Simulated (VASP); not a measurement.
# AlN in VASP: single point with PBE+D3(BJ)

Aim: the single point of AlN with PBE+D3(BJ).

Everything below comes from runs of VASP 6.6.1. Logs are shortened: lines on timing, memory, paths and dates and some standing lists are left out, and cuts for length are marked.

## 1. The cell of the first run

The cell holds a slab with vacuum, 4 atoms: a = 3.121 Å, b = 3.121 Å, c = 17.500 Å, α = 90.00°, β = 90.00°, γ = 120.00°.

## 2. Single point, PBE+D3(BJ) (layers slid over each other)

Contents of INCAR:

```
  PREC = Accurate
  ENCUT = 520
  EDIFF = 1E-6
  ISMEAR = 0
  SIGMA = 0.05
  LREAL = F
  LASPH = T
  NELM = 120
  ALGO = Normal
  ISIF = 2
  LWAVE = F
  LCHARG = F
  LDIPOL = T
  IDIPOL = 3
  DIPOL = 0.5 0.5 0.381
  GGA = PE
  IVDW = 12
  NBANDS = 16
  GGA_COMPAT = F
  NELMDL = -8
```

Contents of KPOINTS:

```
regular mesh
0
Gamma
  9 9 1
```

Contents of POSCAR:

```
AlN
1.0
    3.1210850460      0.0000000000      0.0000000000
   -1.5605425230      2.7029389372      0.0000000000
    0.0000000000      0.0000000000     17.5000000000
Al N
2 2
Direct
    0.3333333333      0.6666666667      0.2571428571
    0.3333333333      1.1666666667      0.5057142857
    0.6666666667      0.3333333333      0.2571428571
    0.6666666667      0.8333333333      0.5057142857
```

Potentials or basis: VASP PAW PBE potentials, release 64 (Al, N).

Launch:

```console
> cat potpaw_PBE.64/Al/POTCAR potpaw_PBE.64/N/POTCAR > POTCAR
> mpirun -np 1 vasp_std > vasp.out
```

OUTCAR:

```text
PREC = Accurate
   ENCUT = 520
   EDIFF = 1E-6
   ISMEAR = 0
   LREAL = F
   LASPH = T
   NELM = 120
   ISIF = 2
   GGA = PE
   IVDW = 12
   NELMDL = -8
 IVDW          = 12

 ion  position               nearest neighbor table
   1  0.333  0.667  0.257-   3 1.80   3 1.80   3 1.80
   2  0.333  0.167  0.506-   4 1.80   4 1.80   4 1.80
   3  0.667  0.333  0.257-   1 1.80   1 1.80   1 1.80
   4  0.667  0.833  0.506-   2 1.80   2 1.80   2 1.80

  LATTYP: Found a hexagonal cell.
 ALAT       =     3.1210850460
 C/A-ratio  =     5.6070243976

  Lattice vectors:

 A1 = (   3.1210850460,   0.0000000000,   0.0000000000)
 A2 = (  -1.5605425230,   2.7029389372,   0.0000000000)
 A3 = (   0.0000000000,   0.0000000000,  17.5000000000)

Analysis of symmetry for initial positions (statically):
=====================================================================
 Subroutine PRICEL returns:
 Original cell was already a primitive cell.

 Routine SETGRP: Setting up the symmetry group for a
 hexagonal supercell.

 Subroutine GETGRP returns: Found  4 space group operations
 (whereof  2 operations were pure point group operations)
 out of a pool of 24 trial point group operations.

The static configuration has the point symmetry C_1h.
 The point group associated with its full space group is C_2v.

Analysis of symmetry for dynamics (positions and initial velocities):
=====================================================================
 Subroutine PRICEL returns:
 Original cell was already a primitive cell.

 Routine SETGRP: Setting up the symmetry group for a
 hexagonal supercell.

 Subroutine GETGRP returns: Found  4 space group operations
 (whereof  2 operations were pure point group operations)
 out of a pool of 24 trial point group operations.

The dynamic configuration has the point symmetry C_1h.
 The point group associated with its full space group is C_2v.

 Subroutine INISYM returns: Found  4 space group operations
 (whereof  2 operations are pure point group operations),
 and found     1 'primitive' translations

----------------------------------------------------------------------------------------

                                     Primitive cell

  volume of cell :     147.6318

  direct lattice vectors                    reciprocal lattice vectors
     3.121085046  0.000000000  0.000000000     0.320401394  0.184983831  0.000000000
    -1.560542523  2.702938937  0.000000000     0.000000000  0.369967662  0.000000000
     0.000000000  0.000000000 17.500000000     0.000000000  0.000000000  0.057142857

  length of vectors
     3.121085046  3.121085046 17.500000000     0.369967662  0.369967662  0.057142857

  position of ions in fractional coordinates (direct lattice)
     0.333333333  0.666666667  0.257142857
     0.333333333  0.166666667  0.505714286
     0.666666667  0.333333333  0.257142857
     0.666666667  0.833333333  0.505714286

  ion indices of the primitive-cell ions
   primitive index   ion index
                 1           1
                 2           2
                 3           3
                 4           4

----------------------------------------------------------------------------------------

 KPOINTS: regular mesh

Automatic generation of k-mesh.
 Grid dimensions read from file:
 generate k-points for:    9    9    1

 Generating k-lattice:

  Cartesian coordinates                     Fractional coordinates (reciprocal lattice)
     0.035600155  0.020553759  0.000000000     0.111111111 -0.000000000  0.000000000
     0.000000000  0.041107518  0.000000000     0.000000000  0.111111111  0.000000000
     0.000000000  0.000000000  0.057142857     0.000000000  0.000000000  1.000000000

  Length of vectors
     0.041107518  0.041107518  0.057142857

  Shift w.r.t. Gamma in fractional coordinates (k-lattice)
     0.000000000  0.000000000  0.000000000

 Subroutine IBZKPT returns following result:
 ===========================================

 Found     25 irreducible k-points:

 Following reciprocal coordinates:
            Coordinates               Weight
  0.000000  0.000000  0.000000      1.000000
  0.111111 -0.000000  0.000000      2.000000
  0.000000  0.111111  0.000000      4.000000
  0.222222 -0.000000  0.000000      2.000000
  0.000000  0.222222  0.000000      4.000000
  0.333333  0.000000  0.000000      2.000000
[... 16 lines left out ...]
 -0.222222 -0.444444  0.000000      4.000000
  0.444444  0.333333  0.000000      4.000000
   k-points           NKPTS =     25   k-points in BZ     NKDIM =     25   number of bands    NBANDS=     16
   number of dos      NEDOS =    301   number of ions     NIONS =      4
   total plane-waves  NPLWV =  80640
   dimension x,y,z NGX =    24 NGY =   24 NGZ =  140
   dimension x,y,z NGXF=    48 NGYF=   48 NGZF=  280
   ions per type =               2   2
   NGX,Y,Z   is equivalent  to a cutoff of  12.78, 12.78, 13.30 a.u.
   NGXF,Y,Z  is equivalent  to a cutoff of  25.57, 25.57, 26.60 a.u.
 SYSTEM =  unknown system
   PREC   = accura    normal or accurate (medium, high low for compatibility)
   ISTART =      0    job   : 0-new  1-cont  2-samecut
   ICHARG =      2    charge: 1-file 2-atom 10-const
   ISPIN  =      1    spin polarized calculation?
   LNONCOLLINEAR =      F non collinear calculations
   LSORBIT =      F    spin-orbit coupling
   LASPH  =      T    aspherical Exc in radial PAW
   ENCUT  =  520.0 eV  38.22 Ry    6.18 a.u.   5.80  5.80 32.54*2*pi/ulx,y,z
   NELM   =    120;   NELMIN=  2; NELMDL= -8     # of ELM steps
   EDIFF  = 0.1E-05   stopping-criterion for ELM
   LREAL  =      F    real-space projection
   EDIFFG = 0.1E-04   stopping-criterion for IOM
   NSW    =      0    number of steps for IOM
   IBRION =     -1    ionic relax: 0-MD 1-quasi-New 2-CG
   NFREE  =      0    steps in history (QN), initial steepest desc. (CG)
   ISIF   =      2    stress and relaxation
   ISYM   =      2    0-nonsym 1-usesym 2-fastsym
   POTIM  = 0.5000    time-step for ionic-motion
   TEBEG  =    0.0;   TEEND  =   0.0 temperature during run
   PSTRESS=    0.0 pullay stress
   NELECT =      16.0000    total number of electrons
   NUPDOWN=      -1.0000    fix difference up-down
   EMIN   =  10.00;   EMAX   =-10.00  energy-range for DOS
   EFERMI =   0.00;   METHOD = LEGACY
   ISMEAR =     0;   SIGMA  =   0.05  broadening in eV -4-tet -1-fermi 0-gaus
   EFERMI_NEDOS =   21; number of points for ismear=-14 and -15
   IALGO  =     38    algorithm
   IMIX   =      4    mixing-type and parameters
     AMIX     =   0.40;   BMIX     =  1.00
     AMIX_MAG =   1.60;   BMIX_MAG =  1.00
  volume/ion in A,a.u.               =      36.91       249.07
  Fermi-wavevector in a.u.,A,eV,Ry     =   0.780527  1.474983  8.288984  0.609223
  Thomas-Fermi vector in A             =   1.883857
   LORBIT       =      0    0 simple, 1 ext, 2 COOP (PROOUT), +10 PAW based schemes
   GGA     = PE    functional components
   LHFCALC =     F    Hartree Fock is set to
   AEXX    =    0.0000 exact exchange contribution
   IVDW    =    12    specifies the selected vdW correction
   LEPSILON=     F    determine dielectric tensor
   LRPA    =     F    only Hartree local field effects (RPA)
 non-spin polarized calculation
 Gauss-broadening in eV      SIGMA  =   0.05
  energy-cutoff  :      520.00
  volume of cell :      147.63
 maximum number of plane-waves:      4006
   NGX = 11   NGY = 11   NGZ = 65

 dipolmoment           0.000000      0.000000      0.000168 electrons x Angstroem

 number of electron      15.9999998 magnetization

 dipolmoment           0.000000      0.000000     -0.000001 electrons x Angstroem

 Free energy of the ion-electron system (eV)
  ---------------------------------------------------
  ext. energy  EPLUGINS =         0.00000000
  ---------------------------------------------------
  free energy    TOTEN  =       -27.75365703 eV

  energy without entropy =      -27.75365703  energy(sigma->0) =      -27.75365703

 E-fermi :  -1.8199     XC(G=0):  -4.3395

 val. band max:       -2.0736182758   @ k =   0.3333   0.3333   0.0000
 cond. band min:       0.4460495970   @ k =   0.0000   0.0000   0.0000
 fundamental gap:      2.5196678728
 Fermi energy:        -1.8198597175

 k-point     1 :       0.0000    0.0000    0.0000
  band No.  band energies     occupation
      1     -15.8092      2.00000
      2     -15.7823      2.00000
      3      -4.6298      2.00000
      4      -4.1134      2.00000
      5      -2.8094      2.00000
      6      -2.8088      2.00000
[... 8 lines left out ...]
     15       6.0784      0.00000
     16       8.1779      0.00000

 k-point     2 :       0.1111   -0.0000    0.0000
  band No.  band energies     occupation
      1     -15.6766      2.00000
      2     -15.6508      2.00000
      3      -4.4551      2.00000
      4      -3.9580      2.00000
      5      -3.4637      2.00000
      6      -3.4288      2.00000
[... 8 lines left out ...]
     15       6.1745      0.00000
     16       8.2731      0.00000

 k-point     3 :       0.0000    0.1111    0.0000
  band No.  band energies     occupation
      1     -15.6766      2.00000
      2     -15.6508      2.00000
      3      -4.4550      2.00000
      4      -3.9588      2.00000
      5      -3.4565      2.00000
      6      -3.4328      2.00000
[... 8 lines left out ...]
     15       6.1762      0.00000
     16       8.2716      0.00000
[... 362 lines left out ...]
 k-point    23 :      -0.2222   -0.4444    0.0000
  band No.  band energies     occupation
      1     -14.3106      2.00000
      2     -14.3075      2.00000
      3      -6.3892      2.00000
      4      -6.3787      2.00000
      5      -4.8809      2.00000
      6      -4.8522      2.00000
[... 8 lines left out ...]
     15       7.1465      0.00000
     16       7.5809      0.00000

 k-point    24 :       0.4444    0.3333    0.0000
  band No.  band energies     occupation
      1     -14.3120      2.00000
      2     -14.3059      2.00000
      3      -6.3922      2.00000
      4      -6.3778      2.00000
      5      -4.8729      2.00000
      6      -4.8584      2.00000
[... 8 lines left out ...]
     15       6.9729      0.00000
     16       7.5961      0.00000

 [... further k-points ...]

------------------------ aborting loop because EDIFF is reached ----------------------------------------

 vacuum level on the upper side and lower side of the slab       (xc-potential included)        -0.101        -0.102

 Edisp (eV)   -0.46646

 E8    (eV) :    -0.1853

  FORCE on cell =-STRESS in cart. coord.  units (eV):
  Direction    XX          YY          ZZ          XY          YZ          ZX
  --------------------------------------------------------------------------------------
  -------------------------------------------------------------------------------------
  Total      -0.10541    -0.06214    -0.44677    -0.03747     0.00000     0.00000
  in kB      -1.14393    -0.67433    -4.84859    -0.40669     0.00000     0.00000
  external pressure =       -2.22 kB  Pullay stress =        0.00 kB

 VOLUME and BASIS-vectors are now :
 -----------------------------------------------------------------------------
  energy-cutoff  :      520.00
  volume of cell :      147.63
      direct lattice vectors                 reciprocal lattice vectors
     3.121085046  0.000000000  0.000000000     0.320401394  0.184983831  0.000000000
    -1.560542523  2.702938937  0.000000000     0.000000000  0.369967662  0.000000000
     0.000000000  0.000000000 17.500000000     0.000000000  0.000000000  0.057142857

 POSITION                                       TOTAL-FORCE (eV/Angst)
 -----------------------------------------------------------------------------------
     -0.00000      1.80196      4.50000         0.007020      0.004053      0.092570
      0.78027      0.45049      8.85000         0.007020      0.004053     -0.092570
      1.56054      0.90098      4.50000        -0.007020     -0.004053      0.002611
      0.78027      2.25245      8.85000        -0.007020     -0.004053     -0.002611
 -----------------------------------------------------------------------------------
    total drift:                                0.000047      0.000029     -0.000024

  FREE ENERGIE OF THE ION-ELECTRON SYSTEM (eV)
  ---------------------------------------------------
  free  energy   TOTEN  =       -28.2201130635 eV

  energy  without entropy=      -28.2201130635  energy(sigma->0) =      -28.22011306

 vacuum level on the upper side and lower side of the slab         3.138         3.140
```

Wall time 3 min (1 thread of Intel Xeon 8481C, shared host); peak memory 0.29 GiB.

Results:

| Quantity | Value |
| --- | --- |
| Free energy | -28.2201 eV |
| Largest force | 0.093 eV/Å |
| Band gap on the k mesh | 2.52 eV (least direct gap 3.25 eV) |
| Dispersion energy per atom | -0.117 eV |

Forces in eV/Å, atoms in the order of the input:
```
Al   0.007  0.004  0.093
Al   0.007  0.004 -0.093
N   -0.007 -0.004  0.003
N   -0.007 -0.004 -0.003
```

Levels at points of the mesh, in eV from the valence-band top:
```
           k point  band 5  band 6  band 7  band 8  band 9  band 10  band 11  band 12
(0.00, 0.00, 0.00)   -0.74   -0.74   -0.73   -0.73    2.52     3.63     4.95     5.86
```

Caveat: the cell differs from its parent crystal (layers slid over each other).
